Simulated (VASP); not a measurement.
# MgSn2N2 (P-4m2) in VASP: single point with PBE+D4

Aim: the single point of MgSn2N2 with PBE+D4.

All numbers are computed with VASP 6.6.1; they aren't measurements. Logs are shortened: lines on timing, memory, paths and dates and some standing lists are left out, and cuts for length are marked.

## Step 1: The cell of the first run

The structure is tetragonal, space group P-4m2 (No. 115). Conventional cell: a = 3.419 Å, b = 3.419 Å, c = 8.331 Å, α = 90.00°, β = 90.00°, γ = 90.00°. Within 2.8 Å of Mg (site symmetry -4m2) lie 4 N at 2.13 Å. Within 2.8 Å of Sn (site symmetry 2mm) lie 2 N at 2.14 Å. Within 2.8 Å of N (site symmetry 2mm) lie 2 Mg at 2.13 Å and 2 Sn at 2.14 Å.

## Step 2: Single point, PBE+D4

File INCAR:

```
SYSTEM = MgSn2N2
  PREC = Accurate
  ENCUT = 600
  EDIFF = 1E-6
  ISMEAR = -1
  SIGMA = 0.1
  LREAL = .FALSE.
  LASPH = .TRUE.
  NELM = 120
  ALGO = Normal
  ISIF = 2
  LWAVE = .FALSE.
  LCHARG = .FALSE.
  GGA = PE
  IVDW = 13
  NBANDS = 28
  GGA_COMPAT = .FALSE.
```

File KPOINTS:

```
Automatic mesh
0
G
  6 6 3
  0 0 0
```

File POSCAR:

```
MgSn2N2
1.0
    3.4192603866      0.0000000000      0.0000000000
    0.0000000000      3.4192603866      0.0000000000
    0.0000000000      0.0000000000      8.3314515676
Mg Sn N
1 2 2
Direct
    0.5000000000      0.5000000000      0.0000000000
    0.0000000000      0.0000000000      0.6921370000
    0.0000000000      0.0000000000      0.3078630000
    0.0000000000      0.5000000000      0.1526980000
    0.5000000000      0.0000000000      0.8473020000
```

Potentials or basis: VASP PAW PBE potentials, release 64 (Mg, Sn_d, N).

Started as:

```bash
$ cat potpaw_PBE.64/Mg/POTCAR potpaw_PBE.64/Sn_d/POTCAR potpaw_PBE.64/N/POTCAR > POTCAR
$ mpirun -np 1 vasp_std > vasp.out
```

OUTCAR:

```text
SYSTEM = MgSn2N2
   PREC = Accurate
   ENCUT = 600
   EDIFF = 1E-6
   ISMEAR = -1
   LREAL = .FALSE.
   LASPH = .TRUE.
   NELM = 120
   ISIF = 2
   GGA = PE
   IVDW = 13

 ion  position               nearest neighbor table
   1  0.500  0.500  0.000-   4 2.13   5 2.13   5 2.13   4 2.13   2 3.52   3 3.52   2 3.52   2 3.52
                             3 3.52   3 3.52   2 3.52   3 3.52
   2  0.000  0.000  0.692-   5 2.14   5 2.14   3 3.20   1 3.52   1 3.52   1 3.52   1 3.52
   3  0.000  0.000  0.308-   4 2.14   4 2.14   2 3.20   1 3.52   1 3.52   1 3.52   1 3.52
   4  0.000  0.500  0.153-   1 2.13   1 2.13   3 2.14   3 2.14
   5  0.500  0.000  0.847-   1 2.13   1 2.13   2 2.14   2 2.14

  LATTYP: Found a simple tetragonal cell.
 ALAT       =     3.4192603866
 C/A-ratio  =     2.4366238969

  Lattice vectors:

 A1 = (   3.4192603866,   0.0000000000,   0.0000000000)
 A2 = (   0.0000000000,   3.4192603866,   0.0000000000)
 A3 = (   0.0000000000,   0.0000000000,   8.3314515676)

Analysis of symmetry for initial positions (statically):
=====================================================================
 Subroutine PRICEL returns:
 Original cell was already a primitive cell.

 Routine SETGRP: Setting up the symmetry group for a
 simple tetragonal supercell.

 Subroutine GETGRP returns: Found  8 space group operations
 (whereof  8 operations were pure point group operations)
 out of a pool of 16 trial point group operations.

The static configuration has the point symmetry D_2d.

Analysis of symmetry for dynamics (positions and initial velocities):
=====================================================================
 Subroutine PRICEL returns:
 Original cell was already a primitive cell.

 Routine SETGRP: Setting up the symmetry group for a
 simple tetragonal supercell.

 Subroutine GETGRP returns: Found  8 space group operations
 (whereof  8 operations were pure point group operations)
 out of a pool of 16 trial point group operations.

The dynamic configuration has the point symmetry D_2d.

 Subroutine INISYM returns: Found  8 space group operations
 (whereof  8 operations are pure point group operations),
 and found     1 'primitive' translations

----------------------------------------------------------------------------------------

                                     Primitive cell

  volume of cell :      97.4058

  direct lattice vectors                    reciprocal lattice vectors
     3.419260387  0.000000000  0.000000000     0.292460909  0.000000000  0.000000000
     0.000000000  3.419260387  0.000000000     0.000000000  0.292460909  0.000000000
     0.000000000  0.000000000  8.331451568     0.000000000  0.000000000  0.120027104

  length of vectors
     3.419260387  3.419260387  8.331451568     0.292460909  0.292460909  0.120027104

  position of ions in fractional coordinates (direct lattice)
     0.500000000  0.500000000  0.000000000
     0.000000000  0.000000000  0.692137000
     0.000000000  0.000000000  0.307863000
     0.000000000  0.500000000  0.152698000
     0.500000000  0.000000000  0.847302000

  ion indices of the primitive-cell ions
   primitive index   ion index
                 1           1
                 2           2
                 3           3
                 4           4
                 5           5

----------------------------------------------------------------------------------------

 KPOINTS: Automatic mesh

Automatic generation of k-mesh.
 Grid dimensions read from file:
 generate k-points for:    6    6    3

 Generating k-lattice:

  Cartesian coordinates                     Fractional coordinates (reciprocal lattice)
     0.048743485  0.000000000  0.000000000     0.166666667  0.000000000  0.000000000
     0.000000000  0.048743485  0.000000000     0.000000000  0.166666667  0.000000000
     0.000000000  0.000000000  0.040009035     0.000000000  0.000000000  0.333333333

  Length of vectors
     0.048743485  0.048743485  0.040009035

  Shift w.r.t. Gamma in fractional coordinates (k-lattice)
     0.000000000  0.000000000  0.000000000

 Subroutine IBZKPT returns following result:
 ===========================================

 Found     20 irreducible k-points:

 Following reciprocal coordinates:
            Coordinates               Weight
  0.000000  0.000000  0.000000      1.000000
  0.166667  0.000000  0.000000      4.000000
  0.333333  0.000000  0.000000      4.000000
  0.500000  0.000000  0.000000      2.000000
  0.166667  0.166667  0.000000      4.000000
  0.333333  0.166667  0.000000      8.000000
[... 12 lines left out ...]
  0.500000  0.333333  0.333333      8.000000
  0.500000  0.500000  0.333333      2.000000
   k-points           NKPTS =     20   k-points in BZ     NKDIM =     20   number of bands    NBANDS=     28
   number of dos      NEDOS =    301   number of ions     NIONS =      5
   total plane-waves  NPLWV =  54880
   dimension x,y,z NGX =    28 NGY =   28 NGZ =   70
   dimension x,y,z NGXF=    56 NGYF=   56 NGZF=  140
   ions per type =               1   2   2
   NGX,Y,Z   is equivalent  to a cutoff of  13.61, 13.61, 13.97 a.u.
   NGXF,Y,Z  is equivalent  to a cutoff of  27.23, 27.23, 27.94 a.u.
 SYSTEM =  MgSn2N2
   PREC   = accura    normal or accurate (medium, high low for compatibility)
   ISTART =      0    job   : 0-new  1-cont  2-samecut
   ICHARG =      2    charge: 1-file 2-atom 10-const
   ISPIN  =      1    spin polarized calculation?
   LNONCOLLINEAR =      F non collinear calculations
   LSORBIT =      F    spin-orbit coupling
   LASPH  =      T    aspherical Exc in radial PAW
   ENCUT  =  600.0 eV  44.10 Ry    6.64 a.u.   6.83  6.83 16.64*2*pi/ulx,y,z
   NELM   =    120;   NELMIN=  2; NELMDL= -5     # of ELM steps
   EDIFF  = 0.1E-05   stopping-criterion for ELM
   LREAL  =      F    real-space projection
   EDIFFG = 0.1E-04   stopping-criterion for IOM
   NSW    =      0    number of steps for IOM
   IBRION =     -1    ionic relax: 0-MD 1-quasi-New 2-CG
   NFREE  =      0    steps in history (QN), initial steepest desc. (CG)
   ISIF   =      2    stress and relaxation
   ISYM   =      2    0-nonsym 1-usesym 2-fastsym
   POTIM  = 0.5000    time-step for ionic-motion
   TEBEG  =    0.0;   TEEND  =   0.0 temperature during run
   PSTRESS=    0.0 pullay stress
   NELECT =      40.0000    total number of electrons
   NUPDOWN=      -1.0000    fix difference up-down
   EMIN   =  10.00;   EMAX   =-10.00  energy-range for DOS
   EFERMI =   0.00;   METHOD = LEGACY
   ISMEAR =    -1;   SIGMA  =   0.10  broadening in eV -4-tet -1-fermi 0-gaus
   EFERMI_NEDOS =   21; number of points for ismear=-14 and -15
   IALGO  =     38    algorithm
   IMIX   =      4    mixing-type and parameters
     AMIX     =   0.40;   BMIX     =  1.00
     AMIX_MAG =   1.60;   BMIX_MAG =  1.00
  volume/ion in A,a.u.               =      19.48       131.47
  Fermi-wavevector in a.u.,A,eV,Ry     =   1.216839  2.299492 20.146111  1.480697
  Thomas-Fermi vector in A             =   2.352180
   LORBIT       =      0    0 simple, 1 ext, 2 COOP (PROOUT), +10 PAW based schemes
   GGA     = PE    functional components
   LHFCALC =     F    Hartree Fock is set to
   AEXX    =    0.0000 exact exchange contribution
   IVDW    =    13    specifies the selected vdW correction
   LEPSILON=     F    determine dielectric tensor
   LRPA    =     F    only Hartree local field effects (RPA)
 non-spin polarized calculation
  energy-cutoff  :      600.00
  volume of cell :       97.41
 maximum number of plane-waves:      3273
 NGX is ok and might be reduce to    28

 number of electron      39.9999995 magnetization

 Free energy of the ion-electron system (eV)
  ---------------------------------------------------
  ext. energy  EPLUGINS =         0.00000000
  ---------------------------------------------------
  free energy    TOTEN  =       -26.05730583 eV

  energy without entropy =      -25.97644266  energy(sigma->0) =      -26.01687425

 E-fermi :   4.9991     XC(G=0):  -9.5726

 val. band max:        4.9598063874   @ k =   0.3333   0.1667   0.3333
 cond. band min:       5.0292459351   @ k =   0.5000   0.3333   0.0000
 fundamental gap:      0.0694395476
 Fermi energy:         4.9990624862

 k-point     1 :       0.0000    0.0000    0.0000
  band No.  band energies     occupation
      1     -16.3517      2.00000
      2     -16.3491      2.00000
      3     -16.2133      2.00000
      4     -16.1710      2.00000
      5     -16.1710      2.00000
      6     -16.1343      2.00000
[... 20 lines left out ...]
     27      12.2957      0.00000
     28      12.6640      0.00000

 k-point     2 :       0.1667    0.0000    0.0000
  band No.  band energies     occupation
      1     -16.3306      2.00000
      2     -16.3241      2.00000
      3     -16.2099      2.00000
      4     -16.1836      2.00000
      5     -16.1697      2.00000
      6     -16.1530      2.00000
[... 20 lines left out ...]
     27      12.5568      0.00000
     28      13.0812      0.00000

 k-point     3 :       0.3333    0.0000    0.0000
  band No.  band energies     occupation
      1     -16.3013      2.00000
      2     -16.2771      2.00000
      3     -16.2505      2.00000
      4     -16.1848      2.00000
      5     -16.1670      2.00000
      6     -16.1601      2.00000
[... 20 lines left out ...]
     27      12.8873      0.00000
     28      12.8907      0.00000

 k-point     4 :       0.5000    0.0000    0.0000
  band No.  band energies     occupation
      1     -16.2924      2.00000
      2     -16.2755      2.00000
      3     -16.2561      2.00000
      4     -16.1953      2.00000
      5     -16.1656      2.00000
      6     -16.1467      2.00000
[... 20 lines left out ...]
     27      12.4592      0.00000
     28      12.8595      0.00000

 k-point     5 :       0.1667    0.1667    0.0000
  band No.  band energies     occupation
      1     -16.3073      2.00000
      2     -16.3000      2.00000
      3     -16.2072      2.00000
      4     -16.1880      2.00000
      5     -16.1746      2.00000
      6     -16.1538      2.00000
[... 20 lines left out ...]
     27      12.8547      0.00000
     28      13.8652      0.00000

 k-point     6 :       0.3333    0.1667    0.0000
  band No.  band energies     occupation
      1     -16.2831      2.00000
      2     -16.2566      2.00000
      3     -16.2386      2.00000
      4     -16.1838      2.00000
      5     -16.1804      2.00000
      6     -16.1544      2.00000
[... 339 lines left out ...]
      5     -16.1742      2.00000
      6     -16.1583      2.00000
[... 20 lines left out ...]
     27      12.5131      0.00000
     28      12.7743      0.00000

 k-point    18 :       0.3333    0.3333    0.3333
  band No.  band energies     occupation
      1     -16.2661      2.00000
      2     -16.2640      2.00000
      3     -16.2116      2.00000
      4     -16.1836      2.00000
      5     -16.1791      2.00000
      6     -16.1700      2.00000
[... 20 lines left out ...]
     27      11.6792      0.00000
     28      12.4258      0.00000

 k-point    19 :       0.5000    0.3333    0.3333
  band No.  band energies     occupation
      1     -16.2854      2.00000
      2     -16.2608      2.00000
      3     -16.2031      2.00000
      4     -16.1904      2.00000
      5     -16.1817      2.00000
      6     -16.1788      2.00000
[... 20 lines left out ...]
     27      11.3224      0.00000
     28      12.2343      0.00000

 k-point    20 :       0.5000    0.5000    0.3333
  band No.  band energies     occupation
      1     -16.2832      2.00000
      2     -16.2832      2.00000
      3     -16.1938      2.00000
      4     -16.1890      2.00000
      5     -16.1887      2.00000
      6     -16.1880      2.00000
[... 20 lines left out ...]
     27      11.7382      0.00000
     28      11.8518      0.00000

------------------------ aborting loop because EDIFF is reached ----------------------------------------

  DFT-D4 for vdW energy calculation

  Edisp (eV):   -1.29771

  FORCE on cell =-STRESS in cart. coord.  units (eV):
  Direction    XX          YY          ZZ          XY          YZ          ZX
  --------------------------------------------------------------------------------------
  -------------------------------------------------------------------------------------
  Total      -3.33782    -3.33782    -3.53250     0.00000     0.00000     0.00000
  in kB     -54.90196   -54.90196   -58.10423     0.00000     0.00000     0.00000
  external pressure =      -55.97 kB  Pullay stress =        0.00 kB

 VOLUME and BASIS-vectors are now :
 -----------------------------------------------------------------------------
  energy-cutoff  :      600.00
  volume of cell :       97.41
      direct lattice vectors                 reciprocal lattice vectors
     3.419260387  0.000000000  0.000000000     0.292460909  0.000000000  0.000000000
     0.000000000  3.419260387  0.000000000     0.000000000  0.292460909  0.000000000
     0.000000000  0.000000000  8.331451568     0.000000000  0.000000000  0.120027104

 POSITION                                       TOTAL-FORCE (eV/Angst)
 -----------------------------------------------------------------------------------
      1.70963      1.70963      0.00000         0.000000      0.000000      0.000000
      0.00000      0.00000      5.76651         0.000000     -0.000000      0.510215
      0.00000      0.00000      2.56495        -0.000000     -0.000000     -0.510215
      0.00000      1.70963      1.27220         0.000000     -0.000000     -0.032245
      1.70963      0.00000      7.05926         0.000000     -0.000000      0.032245
 -----------------------------------------------------------------------------------
    total drift:                               -0.000000      0.000000      0.000000

  FREE ENERGIE OF THE ION-ELECTRON SYSTEM (eV)
  ---------------------------------------------------
  free  energy   TOTEN  =       -27.3550129520 eV

  energy  without entropy=      -27.2741497814  energy(sigma->0) =      -27.31458137
```

It took 96 s on 1 thread of Intel Xeon 8481C, shared host; peak memory 0.26 GiB.

Results:

```yaml
Free_energy: -27.3550 eV
Pressure: -5.6 GPa
Largest_force: 0.510 eV/Å
Band_gap_on_the_k_mesh: zero (bands 20 and 21 overlap by 1.27 eV)
Dispersion_energy_per_atom: -0.260 eV
```

Forces in eV/Å, atoms in the order of the input:
```
Mg   0.000  0.000  0.000
Sn   0.000  0.000  0.510
Sn   0.000  0.000 -0.510
N    0.000  0.000 -0.032
N    0.000  0.000  0.032
```

Caveat: the cell stands under tension; spin-orbit coupling is left out, which moves the levels of the heavy elements.

The gap in the log of VASP goes by the Fermi energy; the results here count the filled bands.